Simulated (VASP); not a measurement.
# Li2ZnO2 (P1) in VASP: relaxation of cell and atoms with PBE

Aim: the relaxation of cell and atoms of Li2ZnO2 with PBE.

Everything below comes from runs of VASP 6.6.1. Logs are shortened: lines on timing, memory, paths and dates and some standing lists are left out, and cuts for length are marked.

## Step 1: The cell of the first run

The typed cell holds 10 atoms: a = 4.643 Å, b = 4.524 Å, c = 4.613 Å, α = 89.22°, β = 88.33°, γ = 90.21°.

## Step 2: Relaxation of cell and atoms, PBE

Contents of INCAR:

```
SYSTEM = Li2ZnO2
ALGO = Normal
EDIFF = 1E-7
EDIFFG = -0.025
ENCUT = 600
GGA = PE
IBRION = 2
ISIF = 3
ISMEAR = 0
LASPH = .True.
LCHARG = .False.
LREAL = .False.
LWAVE = .False.
NELM = 60
NSW = 80
PREC = Accurate
SIGMA = 0.1
```

Contents of KPOINTS:

```
k-points
0
Gamma
  4 4 4
  0 0 0
```

Contents of POSCAR:

```
Li2ZnO2
1.0
    4.6429731681     -0.0084333486      0.0673840767
   -0.0084333486      4.5243223517      0.0310622973
    0.0673840767      0.0310622973      4.6120446825
Li Zn O
4 2 4
Direct
    0.2247490594      0.2292705349      0.2666551672
    0.7123704610      0.7991209033      0.2449099595
    0.7435482450      0.2269187635      0.7202011481
    0.2603450613      0.7272160623      0.7900426989
   -0.0113186760      0.0283081610     -0.0265855580
    0.5369103974      0.5514989667      0.5137457349
    0.7558160128      0.7269593883      0.7436570630
    0.2979194323      0.2309930398      0.7500508208
    0.2429033127      0.7415394937      0.2744656353
    0.7367566943      0.2381746866      0.2228573303
```

Potentials or basis: VASP PAW PBE potentials, release 64 (Li_sv, Zn, O).

On the command line:

```
$ cat potpaw_PBE.64/Li_sv/POTCAR potpaw_PBE.64/Zn/POTCAR potpaw_PBE.64/O/POTCAR > POTCAR
$ mpirun -np 1 vasp_std > vasp.out
```

OUTCAR:

```text
SYSTEM = Li2ZnO2
   EDIFF = 1E-7
   EDIFFG = -0.025
   ENCUT = 600
   GGA = PE
   IBRION = 2
   ISIF = 3
   ISMEAR = 0
   LASPH = .True.
   LREAL = .False.
   NELM = 60
   NSW = 80
   PREC = Accurate

 ion  position               nearest neighbor table
   1  0.225  0.229  0.267-   5 1.99   9 2.21   8 2.27  10 2.28   6 2.38
   2  0.712  0.799  0.245-   6 1.83  10 1.99   5 2.04   9 2.19
   3  0.744  0.227  0.720-   5 1.88   6 2.00   8 2.07   7 2.26   7 2.27
   4  0.260  0.727  0.790-   6 1.96   5 2.04   9 2.24   8 2.26
   5  0.989  0.028  0.973-   3 1.88  10 1.88   8 1.96   1 1.99   4 2.04   2 2.04   7 2.06   9 2.25

   6  0.537  0.551  0.514-   7 1.69   2 1.83   4 1.96   9 1.97   3 2.00   8 2.10  10 2.16   1 2.38

   7  0.756  0.727  0.744-   6 1.69   5 2.06   3 2.26   3 2.27
   8  0.298  0.231  0.750-   5 1.96   3 2.07   6 2.10   4 2.26   1 2.27
   9  0.243  0.742  0.274-   6 1.97   2 2.19   1 2.21   4 2.24   5 2.25
  10  0.737  0.238  0.223-   5 1.88   2 1.99   6 2.16   1 2.28

  LATTYP: Found a triclinic cell.
 ALAT       =     4.6126415028
 B/A-ratio  =     1.3981464688
 C/A-ratio  =     1.7474791927
 COS(alpha) =     0.0014061475
 COS(beta)  =     0.5966370352
 COS(gamma) =     0.6942770517

  Lattice vectors:

 A1 = (  -0.0673840767,  -0.0310622973,  -4.6120446825)
 A2 = (   4.5755890914,  -0.0394956459,  -4.5446606058)
 A3 = (  -4.7019238962,  -4.5469513004,  -4.7104910565)

Analysis of symmetry for initial positions (statically):
=====================================================================
 Subroutine PRICEL returns:
 Original cell was already a primitive cell.

 Routine SETGRP: Setting up the symmetry group for a
 triclinic supercell.

 Subroutine GETGRP returns: Found  1 space group operations
 (whereof  1 operations were pure point group operations)
 out of a pool of  2 trial point group operations.

The static configuration has the point symmetry C_1 .

Analysis of symmetry for dynamics (positions and initial velocities):
=====================================================================
 Subroutine PRICEL returns:
 Original cell was already a primitive cell.

 Routine SETGRP: Setting up the symmetry group for a
 triclinic supercell.

 Subroutine GETGRP returns: Found  1 space group operations
 (whereof  1 operations were pure point group operations)
 out of a pool of  2 trial point group operations.

The dynamic configuration has the point symmetry C_1 .

 Subroutine INISYM returns: Found  1 space group operations
 (whereof  1 operations are pure point group operations),
 and found     1 'primitive' translations

----------------------------------------------------------------------------------------

                                     Primitive cell

  volume of cell :      96.8566

  direct lattice vectors                    reciprocal lattice vectors
     4.642973168 -0.008433349  0.067384077     0.215425723  0.000423183 -0.003150318
    -0.008433349  4.524322352  0.031062297     0.000423183  0.221038628 -0.001494887
     0.067384077  0.031062297  4.612044682    -0.003150318 -0.001494887  0.216879667

  length of vectors
     4.643469778  4.524436841  4.612641503     0.215449172  0.221044088  0.216907698

  position of ions in fractional coordinates (direct lattice)
     0.224749059  0.229270535  0.266655167
     0.712370461  0.799120903  0.244909959
     0.743548245  0.226918764  0.720201148
     0.260345061  0.727216062  0.790042699
     0.988681324  0.028308161  0.973414442
     0.536910397  0.551498967  0.513745735
     0.755816013  0.726959388  0.743657063
     0.297919432  0.230993040  0.750050821
     0.242903313  0.741539494  0.274465635
     0.736756694  0.238174687  0.222857330

  ion indices of the primitive-cell ions
   primitive index   ion index
                 1           1
                 2           2
                 3           3
                 4           4
                 5           5
                 6           6
                 7           7
                 8           8
                 9           9
                10          10

----------------------------------------------------------------------------------------

 KPOINTS: k-points

Automatic generation of k-mesh.
 Grid dimensions read from file:
 generate k-points for:    4    4    4

 Generating k-lattice:

  Cartesian coordinates                     Fractional coordinates (reciprocal lattice)
     0.053856431  0.000105796 -0.000787580     0.250000000 -0.000000000  0.000000000
     0.000105796  0.055259657 -0.000373722     0.000000000  0.250000000  0.000000000
    -0.000787580 -0.000373722  0.054219917     0.000000000  0.000000000  0.250000000

  Length of vectors
     0.053862293  0.055261022  0.054226924

  Shift w.r.t. Gamma in fractional coordinates (k-lattice)
     0.000000000  0.000000000  0.000000000

 Subroutine IBZKPT returns following result:
 ===========================================

 Found     36 irreducible k-points:

 Following reciprocal coordinates:
            Coordinates               Weight
  0.000000  0.000000  0.000000      1.000000
  0.250000 -0.000000  0.000000      2.000000
  0.500000 -0.000000  0.000000      1.000000
 -0.000000  0.250000 -0.000000      2.000000
  0.250000  0.250000  0.000000      2.000000
  0.500000  0.250000 -0.000000      2.000000
[... 16 lines left out ...]
  0.000000 -0.250000  0.250000      2.000000
  0.250000 -0.250000  0.250000      2.000000
 [... further k-points ...]
   k-points           NKPTS =     36   k-points in BZ     NKDIM =     36   number of bands    NBANDS=     36
   number of dos      NEDOS =    301   number of ions     NIONS =     10
   total plane-waves  NPLWV =  57600
   dimension x,y,z NGX =    40 NGY =   36 NGZ =   40
   dimension x,y,z NGXF=    80 NGYF=   72 NGZF=   80
   ions per type =               4   2   4
   NGX,Y,Z   is equivalent  to a cutoff of  14.32, 13.23, 14.42 a.u.
   NGXF,Y,Z  is equivalent  to a cutoff of  28.64, 26.46, 28.83 a.u.
 SYSTEM =  Li2ZnO2
   PREC   = accura    normal or accurate (medium, high low for compatibility)
   ISTART =      0    job   : 0-new  1-cont  2-samecut
   ICHARG =      2    charge: 1-file 2-atom 10-const
   ISPIN  =      1    spin polarized calculation?
   LNONCOLLINEAR =      F non collinear calculations
   LSORBIT =      F    spin-orbit coupling
   LASPH  =      T    aspherical Exc in radial PAW
   ENCUT  =  600.0 eV  44.10 Ry    6.64 a.u.   9.27  9.04  9.21*2*pi/ulx,y,z
   NELM   =     60;   NELMIN=  2; NELMDL= -5     # of ELM steps
   EDIFF  = 0.1E-06   stopping-criterion for ELM
   LREAL  =      F    real-space projection
   EDIFFG = -.3E-01   stopping-criterion for IOM
   NSW    =     80    number of steps for IOM
   IBRION =      2    ionic relax: 0-MD 1-quasi-New 2-CG
   NFREE  =      1    steps in history (QN), initial steepest desc. (CG)
   ISIF   =      3    stress and relaxation
   ISYM   =      2    0-nonsym 1-usesym 2-fastsym
   POTIM  = 0.5000    time-step for ionic-motion
   TEBEG  =    0.0;   TEEND  =   0.0 temperature during run
   PSTRESS=    0.0 pullay stress
   NELECT =      60.0000    total number of electrons
   NUPDOWN=      -1.0000    fix difference up-down
   EMIN   =  10.00;   EMAX   =-10.00  energy-range for DOS
   EFERMI =   0.00;   METHOD = LEGACY
   ISMEAR =     0;   SIGMA  =   0.10  broadening in eV -4-tet -1-fermi 0-gaus
   EFERMI_NEDOS =   21; number of points for ismear=-14 and -15
   IALGO  =     38    algorithm
   IMIX   =      4    mixing-type and parameters
     AMIX     =   0.40;   BMIX     =  1.00
     AMIX_MAG =   1.60;   BMIX_MAG =  1.00
  volume/ion in A,a.u.               =       9.69        65.36
  Fermi-wavevector in a.u.,A,eV,Ry     =   1.395561  2.637228 26.498572  1.947590
  Thomas-Fermi vector in A             =   2.519001
   LORBIT       =      0    0 simple, 1 ext, 2 COOP (PROOUT), +10 PAW based schemes
   GGA     = PE    functional components
   LHFCALC =     F    Hartree Fock is set to
   AEXX    =    0.0000 exact exchange contribution
   IVDW    =     0    specifies the selected vdW correction
   LEPSILON=     F    determine dielectric tensor
   LRPA    =     F    only Hartree local field effects (RPA)
 conjugate gradient relaxation of ions
 non-spin polarized calculation
 Gauss-broadening in eV      SIGMA  =   0.10
  energy-cutoff  :      600.00
  volume of cell :       96.86
 maximum number of plane-waves:      3266
 NGX is ok and might be reduce to    40
   NGX = 19   NGY = 19   NGZ = 19

--------------------------------------- Ionic step        1  -------------------------------------------

 number of electron      59.9999997 magnetization

 Free energy of the ion-electron system (eV)
  ---------------------------------------------------
  ext. energy  EPLUGINS =         0.00000000
  ---------------------------------------------------
  free energy    TOTEN  =       -38.10045952 eV

  energy without entropy =      -38.10045952  energy(sigma->0) =      -38.10045952

------------------------ aborting loop because EDIFF is reached ----------------------------------------

  FORCE on cell =-STRESS in cart. coord.  units (eV):
  Direction    XX          YY          ZZ          XY          YZ          ZX
  --------------------------------------------------------------------------------------
  -------------------------------------------------------------------------------------
  Total        6.9422254      4.8713344      8.5969665      0.2053238     -1.3447964      0.3419400
  in kB      114.8364837     80.5803443    142.2087795      3.3964136    -22.2452725      5.6562817
  external PRESSURE =     112.5418691 kB  Pullay stress =       0.0000000 kB
[... 2004 lines left out ...]
     35       8.1106      0.00000
     36       9.6332      0.00000

 [... further k-points ...]

[... ionic steps 4 to 53 ...]

--------------------------------------- Ionic step       54  -------------------------------------------

 number of electron      59.9999996 magnetization

------------------------ aborting loop because EDIFF is reached ----------------------------------------

  FORCE on cell =-STRESS in cart. coord.  units (eV):
  Direction    XX          YY          ZZ          XY          YZ          ZX
  --------------------------------------------------------------------------------------
  -------------------------------------------------------------------------------------
  Total       -0.0044465     -0.0438983     -0.0351399      0.0219915     -0.0215108      0.0216871
  in kB       -0.0627031     -0.6190409     -0.4955315      0.3101173     -0.3033390      0.3058244
  external PRESSURE =      -0.3924252 kB  Pullay stress =       0.0000000 kB
[... 73 lines left out ...]
  energy  without entropy=      -45.7682611984  energy(sigma->0) =      -45.76826120

--------------------------------------- Ionic step       56  -------------------------------------------

 number of electron      59.9999998 magnetization

 Free energy of the ion-electron system (eV)
  ---------------------------------------------------
  ext. energy  EPLUGINS =         0.00000000
  ---------------------------------------------------
  free energy    TOTEN  =       -45.76840303 eV

  energy without entropy =      -45.76840303  energy(sigma->0) =      -45.76840303

 E-fermi :   0.8781     XC(G=0):  -9.3914

 val. band max:        0.4202540901   @ k =   0.0000   0.0000   0.0000
 cond. band min:       2.3214330987   @ k =   0.0000   0.0000   0.0000
 fundamental gap:      1.9011790086
 Fermi energy:         0.8780691221

 k-point     1 :       0.0000    0.0000    0.0000
  band No.  band energies     occupation
      1     -42.7512      2.00000
      2     -42.5671      2.00000
      3     -42.3455      2.00000
      4     -42.3417      2.00000
      5     -16.5751      2.00000
      6     -15.7895      2.00000
[... 964 lines left out ...]
  FREE ENERGIE OF THE ION-ELECTRON SYSTEM (eV)
  ---------------------------------------------------
  free  energy   TOTEN  =       -45.7684030339 eV

  energy  without entropy=      -45.7684030339  energy(sigma->0) =      -45.76840303

 reached required accuracy - stopping structural energy minimisation
```

Run time: 61 min. Hardware: 1 thread of AMD EPYC 9R45 (Zen 5), shared host; peak memory 0.31 GiB.

What came out:

- Free energy: -45.7684 eV
- Relaxed volume: 11.36 Å³/atom
- Relaxed cell: a = 4.843 Å, b = 5.059 Å, c = 4.836 Å, α = 100.99°, β = 97.78°, γ = 79.01°
- Space group after relaxing (to 0.1 Å): Cm (No. 8)
- Energy gained by relaxing: 766.8 meV/atom
- Ionic steps: 56
- Pressure after relaxing: 0.0 GPa
- Largest force after relaxing: 0.021 eV/Å
- Band gap on the k mesh: 1.90 eV

Forces in eV/Å, atoms in the order of the input:
```
Li   0.001 -0.001  0.001
Li  -0.010 -0.001  0.002
Li   0.000  0.002  0.002
Li   0.005  0.003  0.007
Zn   0.007  0.010 -0.017
Zn   0.002 -0.008  0.000
O    0.006 -0.001  0.000
O   -0.011 -0.005  0.014
O    0.003  0.000 -0.005
O   -0.003  0.000 -0.004
```

The path:
| step | energy change (eV) | largest force (eV/Å) | pressure (GPa) | volume (Å³) |
| --- | --- | --- | --- | --- |
| 1 | 0.0000 | 6.0097 | 11.25 | 96.86 |
| 3 | -1.2821 | 1.0811 | 0.50 | 103.99 |
| 5 | -1.5646 | 1.0941 | -1.00 | 105.65 |
| 7 | -1.8286 | 3.9952 | -1.02 | 112.51 |
| 9 | -2.3394 | 2.6076 | -2.64 | 109.51 |
| 11 | -3.1877 | 2.4587 | -0.67 | 110.06 |
| 13 | -3.3075 | 2.2767 | 0.61 | 110.25 |
| 15 | -4.4439 | 1.5981 | -0.28 | 111.08 |
| 17 | -4.8446 | 1.9889 | 0.65 | 111.72 |
| 19 | -5.3746 | 1.0918 | -0.69 | 113.42 |
| 21 | -5.8407 | 1.0393 | 0.70 | 112.54 |
| 23 | -6.0147 | 0.7051 | 0.05 | 113.49 |
| 25 | -6.1561 | 0.9365 | -0.86 | 114.37 |
| 27 | -6.3596 | 1.8395 | 1.63 | 112.92 |
| 29 | -6.4854 | 1.6502 | 1.46 | 112.87 |
| 31 | -6.7331 | 1.6300 | 0.11 | 112.47 |
| 33 | -6.7720 | 1.4899 | 0.32 | 112.58 |
| 35 | -7.1266 | 1.4971 | -1.52 | 112.86 |
| 37 | -7.3145 | 1.1399 | 0.86 | 111.20 |
| 39 | -7.4751 | 0.6815 | 1.48 | 111.42 |
| 41 | -7.5894 | 0.3225 | -1.22 | 114.55 |
| 43 | -7.6301 | 0.2791 | 0.29 | 112.75 |
| 45 | -7.6478 | 0.2770 | 0.40 | 112.74 |
| 47 | -7.6589 | 0.2049 | -0.24 | 113.53 |
| 49 | -7.6645 | 0.1672 | -0.07 | 113.58 |
| 51 | -7.6665 | 0.0735 | 0.05 | 113.50 |
| 53 | -7.6675 | 0.0405 | 0.03 | 113.56 |
| 55 | -7.6678 | 0.0306 | -0.05 | 113.62 |
| 56 | -7.6679 | 0.0209 | -0.01 | 113.57 |

Final structure:
```cif
data_structure
_symmetry_space_group_name_H-M 'P 1'
_symmetry_Int_Tables_number 1
_cell_length_a 4.8430
_cell_length_b 5.0587
_cell_length_c 4.8362
_cell_angle_alpha 100.995
_cell_angle_beta 97.781
_cell_angle_gamma 79.013
_cell_volume 113.57
loop_
_atom_site_label
_atom_site_type_symbol
_atom_site_fract_x
_atom_site_fract_y
_atom_site_fract_z
_atom_site_occupancy
Li1 Li 0.09236 0.99085 0.51606 1
Li2 Li 0.58473 0.99097 0.00742 1
Li3 Li 0.55992 0.10330 0.54018 1
Li4 Li 0.19223 0.59367 0.90629 1
Zn1 Zn 0.06454 0.12683 0.03686 1
Zn2 Zn 0.68382 0.59907 0.41560 1
O1 O 0.86512 0.82766 0.73258 1
O2 O 0.29546 0.22124 0.80463 1
O3 O 0.36717 0.82757 0.23455 1
O4 O 0.79465 0.21884 0.30583 1
```

Caveat: the cutoff is under 1.25 times the usual one of these potentials, so pressure, stress and relaxed cells hold a basis-set (Pulay) error; the volume moved by over 15 % at a fixed basis, so the end points are rough.
